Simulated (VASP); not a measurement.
# Ru (Im-3m) in VASP: notebook

Runs on Ru. Level: PBEsol. Tasks: relaxation of cell and atoms, single point.

Everything below comes from runs of VASP 6.6.1. Logs are shortened: lines on timing, memory, paths and dates and some standing lists are left out, and cuts for length are marked.

### 1 The cell of the first run

It takes space group Im-3m (No. 229, cubic). The conventional cell has a = 2.982 Å, b = 2.982 Å, c = 2.982 Å, α = 90.00°, β = 90.00°, γ = 90.00°. Ru (site symmetry m-3m) has 14 Ru at 2.58 to 2.98 Å within 3.4 Å.

This isn't the form of Ru at room conditions, which is hcp.

### 2 Relaxation of cell and atoms, PBEsol

File INCAR:

```
PREC = Accurate
ENCUT = 500
EDIFF = 1E-7
ISMEAR = 0
SIGMA = 0.1
LREAL = F
LASPH = T
NELM = 120
ALGO = Normal
ISIF = 3
LWAVE = F
LCHARG = F
GGA = PS
IBRION = 2
NSW = 100
EDIFFG = -0.05
GGA_COMPAT = F
NELMIN = 4
```

File KPOINTS:

```
Automatic mesh
0
Gamma
  10 10 10
```

File POSCAR:

```
Ru
1.0
   -1.4909806600      1.4909806600      1.4909806600
    1.4909806600     -1.4909806600      1.4909806600
    1.4909806600      1.4909806600     -1.4909806600
Ru
1
Direct
    0.0000000000      0.0000000000      0.0000000000
```

Potentials or basis: VASP PAW PBE potentials, release 64 (Ru_pv).

Started as:

```
cat potpaw_PBE.64/Ru_pv/POTCAR > POTCAR
mpirun -np 1 vasp_std > vasp.out
```

OUTCAR:

```text
PREC = Accurate
   ENCUT = 500
   EDIFF = 1E-7
   ISMEAR = 0
   LREAL = F
   LASPH = T
   NELM = 120
   ISIF = 3
   GGA = PS
   IBRION = 2
   NSW = 100
   EDIFFG = -0.05
   NELMIN = 4

 ion  position               nearest neighbor table
   1  0.000  0.000  0.000-

  LATTYP: Found a body centered cubic cell.
 ALAT       =     2.9819613200

  Lattice vectors:

 A1 = (  -1.4909806600,   1.4909806600,   1.4909806600)
 A2 = (   1.4909806600,  -1.4909806600,   1.4909806600)
 A3 = (   1.4909806600,   1.4909806600,  -1.4909806600)

Analysis of symmetry for initial positions (statically):
=====================================================================
 Subroutine PRICEL returns:
 Original cell was already a primitive cell.

 Routine SETGRP: Setting up the symmetry group for a
 body centered cubic supercell.

 Subroutine GETGRP returns: Found 48 space group operations
 (whereof 48 operations were pure point group operations)
 out of a pool of 48 trial point group operations.

The static configuration has the point symmetry O_h .

Analysis of symmetry for dynamics (positions and initial velocities):
=====================================================================
 Subroutine PRICEL returns:
 Original cell was already a primitive cell.

 Routine SETGRP: Setting up the symmetry group for a
 body centered cubic supercell.

 Subroutine GETGRP returns: Found 48 space group operations
 (whereof 48 operations were pure point group operations)
 out of a pool of 48 trial point group operations.

The dynamic configuration has the point symmetry O_h .

 Subroutine INISYM returns: Found 48 space group operations
 (whereof 48 operations are pure point group operations),
 and found     1 'primitive' translations

----------------------------------------------------------------------------------------

                                     Primitive cell

  volume of cell :      13.2579

  direct lattice vectors                    reciprocal lattice vectors
    -1.490980660  1.490980660  1.490980660     0.000000000  0.335349756  0.335349756
     1.490980660 -1.490980660  1.490980660     0.335349756  0.000000000  0.335349756
     1.490980660  1.490980660 -1.490980660     0.335349756  0.335349756  0.000000000

  length of vectors
     2.582454256  2.582454256  2.582454256     0.474256173  0.474256173  0.474256173

  position of ions in fractional coordinates (direct lattice)
     0.000000000  0.000000000  0.000000000

  ion indices of the primitive-cell ions
   primitive index   ion index
                 1           1

----------------------------------------------------------------------------------------

 KPOINTS: Automatic mesh

Automatic generation of k-mesh.
 Grid dimensions read from file:
 generate k-points for:   10   10   10

 Generating k-lattice:

  Cartesian coordinates                     Fractional coordinates (reciprocal lattice)
     0.000000000  0.033534976  0.033534976     0.100000000  0.000000000  0.000000000
     0.033534976  0.000000000  0.033534976     0.000000000  0.100000000  0.000000000
     0.033534976  0.033534976  0.000000000     0.000000000  0.000000000  0.100000000

  Length of vectors
     0.047425617  0.047425617  0.047425617

  Shift w.r.t. Gamma in fractional coordinates (k-lattice)
     0.000000000  0.000000000  0.000000000

 Subroutine IBZKPT returns following result:
 ===========================================

 Found     47 irreducible k-points:

 Following reciprocal coordinates:
            Coordinates               Weight
  0.000000  0.000000  0.000000      1.000000
  0.100000  0.000000  0.000000     12.000000
  0.200000  0.000000  0.000000     12.000000
  0.300000  0.000000  0.000000     12.000000
  0.400000  0.000000  0.000000     12.000000
  0.500000  0.000000  0.000000      6.000000
[... 16 lines left out ...]
  0.300000  0.300000  0.100000      8.000000
 -0.300000  0.300000  0.100000     24.000000
 [... further k-points ...]
   k-points           NKPTS =     47   k-points in BZ     NKDIM =     47   number of bands    NBANDS=     11
   number of dos      NEDOS =    301   number of ions     NIONS =      1
   total plane-waves  NPLWV =   8000
   dimension x,y,z NGX =    20 NGY =   20 NGZ =   20
   dimension x,y,z NGXF=    40 NGYF=   40 NGZF=   40
   ions per type =               1
   NGX,Y,Z   is equivalent  to a cutoff of  12.88, 12.88, 12.88 a.u.
   NGXF,Y,Z  is equivalent  to a cutoff of  25.75, 25.75, 25.75 a.u.
 SYSTEM =  unknown system
   PREC   = accura    normal or accurate (medium, high low for compatibility)
   ISTART =      0    job   : 0-new  1-cont  2-samecut
   ICHARG =      2    charge: 1-file 2-atom 10-const
   ISPIN  =      1    spin polarized calculation?
   LNONCOLLINEAR =      F non collinear calculations
   LSORBIT =      F    spin-orbit coupling
   LASPH  =      T    aspherical Exc in radial PAW
   ENCUT  =  500.0 eV  36.75 Ry    6.06 a.u.   4.71  4.71  4.71*2*pi/ulx,y,z
   NELM   =    120;   NELMIN=  4; NELMDL= -5     # of ELM steps
   EDIFF  = 0.1E-06   stopping-criterion for ELM
   LREAL  =      F    real-space projection
   EDIFFG = -.5E-01   stopping-criterion for IOM
   NSW    =    100    number of steps for IOM
   IBRION =      2    ionic relax: 0-MD 1-quasi-New 2-CG
   NFREE  =      1    steps in history (QN), initial steepest desc. (CG)
   ISIF   =      3    stress and relaxation
   ISYM   =      2    0-nonsym 1-usesym 2-fastsym
   POTIM  = 0.5000    time-step for ionic-motion
   TEBEG  =    0.0;   TEEND  =   0.0 temperature during run
   PSTRESS=    0.0 pullay stress
   NELECT =      14.0000    total number of electrons
   NUPDOWN=      -1.0000    fix difference up-down
   EMIN   =  10.00;   EMAX   =-10.00  energy-range for DOS
   EFERMI =   0.00;   METHOD = LEGACY
   ISMEAR =     0;   SIGMA  =   0.10  broadening in eV -4-tet -1-fermi 0-gaus
   EFERMI_NEDOS =   21; number of points for ismear=-14 and -15
   IALGO  =     38    algorithm
   IMIX   =      4    mixing-type and parameters
     AMIX     =   0.40;   BMIX     =  1.00
     AMIX_MAG =   1.60;   BMIX_MAG =  1.00
  volume/ion in A,a.u.               =      13.26        89.47
  Fermi-wavevector in a.u.,A,eV,Ry     =   1.667089  3.150342 37.813126  2.779186
  Thomas-Fermi vector in A             =   2.753172
   LORBIT       =      0    0 simple, 1 ext, 2 COOP (PROOUT), +10 PAW based schemes
   GGA     = PS    functional components
   LHFCALC =     F    Hartree Fock is set to
   AEXX    =    0.0000 exact exchange contribution
   IVDW    =     0    specifies the selected vdW correction
   LEPSILON=     F    determine dielectric tensor
   LRPA    =     F    only Hartree local field effects (RPA)
 conjugate gradient relaxation of ions
 non-spin polarized calculation
 Gauss-broadening in eV      SIGMA  =   0.10
  energy-cutoff  :      500.00
  volume of cell :       13.26
 maximum number of plane-waves:       370
   NGX =  9   NGY =  9   NGZ =  9

--------------------------------------- Ionic step        1  -------------------------------------------

 number of electron      13.9999997 magnetization

 Free energy of the ion-electron system (eV)
  ---------------------------------------------------
  ext. energy  EPLUGINS =         0.00000000
  ---------------------------------------------------
  free energy    TOTEN  =        -9.49289226 eV

  energy without entropy =       -9.48348277  energy(sigma->0) =       -9.48818752

------------------------ aborting loop because EDIFF is reached ----------------------------------------

  FORCE on cell =-STRESS in cart. coord.  units (eV):
  Direction    XX          YY          ZZ          XY          YZ          ZX
  --------------------------------------------------------------------------------------
  -------------------------------------------------------------------------------------
  Total        1.0244189      1.0244189      1.0244189      0.0000000      0.0000000     -0.0000000
  in kB      123.7975812    123.7975812    123.7975812      0.0000000      0.0000000     -0.0000000
  external PRESSURE =     123.7975812 kB  Pullay stress =       0.0000000 kB
[... 55 lines left out ...]
  energy  without entropy=       -9.3553003947  energy(sigma->0) =       -9.36124653

--------------------------------------- Ionic step        3  -------------------------------------------

 number of electron      13.9999996 magnetization

 Free energy of the ion-electron system (eV)
  ---------------------------------------------------
  ext. energy  EPLUGINS =         0.00000000
  ---------------------------------------------------
  free energy    TOTEN  =        -9.51100323 eV

  energy without entropy =       -9.50104816  energy(sigma->0) =       -9.50602570

 E-fermi :  12.5827     XC(G=0): -14.1838

 val. band max:       12.5817675027   @ k =   0.3000   0.1000   0.1000
 cond. band min:      12.5838941573   @ k =   0.2000   0.0000   0.0000
 fundamental gap:      0.0021266546
 Fermi energy:        12.5826981966

 k-point     1 :       0.0000    0.0000    0.0000
  band No.  band energies     occupation
      1     -29.9085      2.00000
      2     -29.9085      2.00000
      3     -29.9085      2.00000
      4       4.4591      2.00000
      5       9.7427      2.00000
      6       9.7427      2.00000
      7       9.7427      2.00000
      8      12.5048      1.72940
      9      12.5048      1.72940
     10      22.9819      0.00000
     11      29.7245      0.00000
[... 309 lines left out ...]
 k-point    24 :      -0.3000    0.3000    0.1000
  band No.  band energies     occupation
      1     -30.5864      2.00000
      2     -30.1704      2.00000
      3     -29.9894      2.00000
      4       7.0005      2.00000
      5       8.8877      2.00000
      6       9.8343      2.00000
      7      11.5924      2.00000
      8      12.6882      0.13569
      9      13.4663      0.00000
     10      22.9806      0.00000
     11      27.7090      0.00000

 [... further k-points ...]

------------------------ aborting loop because EDIFF is reached ----------------------------------------

  FORCE on cell =-STRESS in cart. coord.  units (eV):
  Direction    XX          YY          ZZ          XY          YZ          ZX
  --------------------------------------------------------------------------------------
  -------------------------------------------------------------------------------------
  Total       -0.0444092     -0.0444092     -0.0444092      0.0000000      0.0000000      0.0000000
  in kB       -5.1679539     -5.1679539     -5.1679539      0.0000000      0.0000000      0.0000000
  external PRESSURE =      -5.1679539 kB  Pullay stress =       0.0000000 kB
[... 16 lines left out ...]
  FREE ENERGIE OF THE ION-ELECTRON SYSTEM (eV)
  ---------------------------------------------------
  free  energy   TOTEN  =        -9.5110032258 eV

  energy  without entropy=       -9.5010481644  energy(sigma->0) =       -9.50602570

 reached required accuracy - stopping structural energy minimisation
```

Run time: 20 s. Hardware: 1 thread of Intel Xeon 8481C, shared host; peak memory 0.13 GiB.

What came out:

```yaml
Free_energy: -9.5110 eV
Relaxed_volume: 13.77 Å³/atom
Relaxed_cell: a = 2.615 Å, b = 2.615 Å, c = 2.615 Å, α = 109.47°, β = 109.47°, γ = 109.47°
Space_group_after_relaxing_to_0.1_Å: Im-3m (No. 229)
Energy_gained_by_relaxing: 18.1 meV/atom
Ionic_steps: 3
Pressure_after_relaxing: -0.5 GPa
Band_gap_on_the_k_mesh: zero (bands 7 and 8 overlap by 3.36 eV)
```

The path:
| step | energy change (eV) | largest force (eV/Å) | pressure (GPa) | volume (Å³) |
| --- | --- | --- | --- | --- |
| 1 | 0.0000 | 0.0000 | 12.38 | 13.26 |
| 2 | 0.1257 | 0.0000 | -26.28 | 15.32 |
| 3 | -0.0181 | 0.0000 | -0.52 | 13.77 |

Final structure:
```
Ru
1.0
    -1.50985    1.50985    1.50985
     1.50985   -1.50985    1.50985
     1.50985    1.50985   -1.50985
Ru
1
Direct
  0.00000 0.00000 0.00000
```

Caveat: the PAW data sets were made with another functional, which shifts forces and pressure a little.

### 3 Single point, PBEsol

This run uses another cell than the first one, of 13.75 Å³/atom.

File INCAR:

```
SYSTEM = Ru
PREC = Accurate
ENCUT = 500
EDIFF = 1E-6
ISMEAR = 0
SIGMA = 0.1
LREAL = .False.
LASPH = .True.
NELM = 120
ALGO = Normal
ISIF = 2
LWAVE = .False.
LCHARG = .False.
GGA = PS
NBANDS = 13
GGA_COMPAT = .False.
```

File KPOINTS:

```
Automatic mesh
0
Gamma
  20 20 20
  0 0 0
```

File POSCAR:

```
Ru
1.0
   -1.5091914890      1.5091914890      1.5091914890
    1.5091914890     -1.5091914890      1.5091914890
    1.5091914890      1.5091914890     -1.5091914890
Ru
1
Direct
    0.0000000000      0.0000000000      0.0000000000
```

Potentials or basis: VASP PAW PBE potentials, release 64 (Ru_pv).

Started as:

```
cat potpaw_PBE.64/Ru_pv/POTCAR > POTCAR
mpirun -np 1 vasp_std > vasp.out
```

Wall time 26 s (1 thread of Intel Xeon 8481C, shared host); peak memory 0.16 GiB.

The run converged. Its results:

```yaml
Free_energy: -9.5099 eV
Pressure: 0.0 GPa
Band_gap_on_the_k_mesh: zero (bands 7 and 8 overlap by 3.70 eV)
```

Levels at points of the mesh, in eV from the Fermi level:
```tsv
k point	band 3	band 4	band 5	band 6	band 7	band 8	band 9	band 10	band 11	band 12
(0.00, 0.00, 0.00)	-42.51	-8.15	-2.87	-2.87	-2.87	-0.10	-0.10	10.38	17.12	17.12
(0.50, 0.00, 0.00)	-42.52	-6.33	-4.67	-0.11	0.38	1.15	2.52	10.29	10.49	13.60
(0.50, 0.50, 0.50)	-43.25	-6.43	-6.43	1.89	1.89	1.89	9.35	9.35	9.35	10.38
```

Caveat: the PAW data sets were made with another functional, which shifts forces and pressure a little.

### 4 Relaxation of cell and atoms, PBEsol

This run uses another cell than the first one, of 13.75 Å³/atom.

File INCAR:

```
SYSTEM = Ru
PREC = Accurate
ENCUT = 500
EDIFF = 1E-7
ISMEAR = 0
SIGMA = 0.1
LREAL = .FALSE.
LASPH = .TRUE.
NELM = 120
ALGO = Normal
ISIF = 3
LWAVE = .FALSE.
LCHARG = .FALSE.
GGA = PS
IBRION = 2
NSW = 100
EDIFFG = -0.002
GGA_COMPAT = .FALSE.
NELMIN = 4
```

File KPOINTS:

```
regular mesh
0
G
  20 20 20
  0 0 0
```

File POSCAR:

```
Ru
1.0
   -1.5090864092      1.5090864092      1.5090864092
    1.5090864092     -1.5090864092      1.5090864092
    1.5090864092      1.5090864092     -1.5090864092
Ru
1
Direct
    0.0000000000      0.0000000000      0.0000000000
```

Potentials or basis: VASP PAW PBE potentials, release 64 (Ru_pv).

Started as:

```
cat potpaw_PBE.64/Ru_pv/POTCAR > POTCAR
mpirun -np 1 vasp_std > vasp.out
```

OUTCAR:

```text
SYSTEM = Ru
   PREC = Accurate
   ENCUT = 500
   EDIFF = 1E-7
   ISMEAR = 0
   LREAL = .FALSE.
   LASPH = .TRUE.
   NELM = 120
   ISIF = 3
   GGA = PS
   IBRION = 2
   NSW = 100
   EDIFFG = -0.002
   NELMIN = 4

 ion  position               nearest neighbor table
   1  0.000  0.000  0.000-

  LATTYP: Found a body centered cubic cell.
 ALAT       =     3.0181728184

  Lattice vectors:

 A1 = (  -1.5090864092,   1.5090864092,   1.5090864092)
 A2 = (   1.5090864092,  -1.5090864092,   1.5090864092)
 A3 = (   1.5090864092,   1.5090864092,  -1.5090864092)

Analysis of symmetry for initial positions (statically):
=====================================================================
[... 259 lines left out ...]
  band No.  band energies     occupation
      1     -29.8828      2.00000
      2     -29.8828      2.00000
      3     -29.8828      2.00000
      4       4.4763      2.00000
      5       9.7601      2.00000
      6       9.7601      2.00000
      7       9.7601      2.00000
      8      12.5331      1.82267
      9      12.5331      1.82267
     10      23.0084      0.00000
     11      29.7514      0.00000
[... 309 lines left out ...]
 k-point    24 :       0.2500    0.1000   -0.0000
  band No.  band energies     occupation
      1     -30.5898      2.00000
      2     -30.1188      2.00000
      3     -29.9219      2.00000
      4       6.9416      2.00000
      5       8.5674      2.00000
      6       9.8498      2.00000
      7      11.9995      2.00000
      8      12.9233      0.00003
      9      13.5087      0.00000
     10      23.0074      0.00000
     11      27.6979      0.00000

 [... further k-points ...]

------------------------ aborting loop because EDIFF is reached ----------------------------------------

  FORCE on cell =-STRESS in cart. coord.  units (eV):
  Direction    XX          YY          ZZ          XY          YZ          ZX
  --------------------------------------------------------------------------------------
  -------------------------------------------------------------------------------------
  Total       -0.0001151     -0.0001151     -0.0001151      0.0000000     -0.0000000      0.0000000
  in kB       -0.0134145     -0.0134145     -0.0134145      0.0000000     -0.0000000      0.0000000
  external PRESSURE =      -0.0134145 kB  Pullay stress =       0.0000000 kB
[... 16 lines left out ...]
  FREE ENERGIE OF THE ION-ELECTRON SYSTEM (eV)
  ---------------------------------------------------
  free  energy   TOTEN  =        -9.5098650106 eV

  energy  without entropy=       -9.4994823368  energy(sigma->0) =       -9.50467367

 reached required accuracy - stopping structural energy minimisation
```

OSZICAR:

```text
N       E                     dE             d eps       ncg     rms          rms(c)
DAV:   1     0.991555091338E+02    0.99156E+02   -0.85357E+03  5659   0.131E+03
DAV:   2    -0.891638781785E+01   -0.10807E+03   -0.10437E+03  5832   0.348E+02
[... 17 lines left out ...]
   2 F= -.95098638E+01 E0= -.95046706E+01  d E =0.111221E-05
       N       E                     dE             d eps       ncg     rms          rms(c)
DAV:   1    -0.950988131306E+01   -0.17509E-04   -0.32437E-04  5857   0.267E-01    0.345E-02
DAV:   2    -0.950986461703E+01    0.16696E-04   -0.43494E-05  5863   0.845E-02    0.545E-03
DAV:   3    -0.950986448970E+01    0.12733E-06   -0.18857E-06  6268   0.167E-02    0.303E-03
DAV:   4    -0.950986502240E+01   -0.53270E-06   -0.13223E-07  4935   0.423E-03    0.386E-04
DAV:   5    -0.950986501055E+01    0.11846E-07   -0.41980E-09  2996   0.932E-04
   3 F= -.95098650E+01 E0= -.95046737E+01  d E =-.798823E-07
```

CONTCAR:

```text
Ru
   1.00000000000000
    -1.5091325116255621    1.5091325116255621    1.5091325116255621
     1.5091325116255621   -1.5091325116255621    1.5091325116255621
     1.5091325116255621    1.5091325116255621   -1.5091325116255621
  Ru
     1
Direct
     0.0000000000000000    0.0000000000000000    0.0000000000000000

  0.00000000E+00  0.00000000E+00  0.00000000E+00
```

Run time: 47 s. Hardware: 1 thread of Intel Xeon 8481C, shared host; peak memory 0.15 GiB.

What came out:

```
Free energy               : -9.5099 eV
Energy gained by relaxing : 0.0 meV/atom
Ionic steps               : 3
Pressure after relaxing   : 0.0 GPa
Band gap on the k mesh    : zero (bands 7 and 8 overlap by 3.70 eV)
```

Final structure:
```cif
data_structure
_symmetry_space_group_name_H-M 'P 1'
_symmetry_Int_Tables_number 1
_cell_length_a 2.6139
_cell_length_b 2.6139
_cell_length_c 2.6139
_cell_angle_alpha 109.471
_cell_angle_beta 109.471
_cell_angle_gamma 109.471
_cell_volume 13.75
loop_
_atom_site_label
_atom_site_type_symbol
_atom_site_fract_x
_atom_site_fract_y
_atom_site_fract_z
_atom_site_occupancy
Ru1 Ru 0.00000 0.00000 0.00000 1
```

Caveat: the PAW data sets were made with another functional, which shifts forces and pressure a little.

(Part 1 of 2 ends here.)

The gap in the log of VASP goes by the Fermi energy; the results here count the filled bands.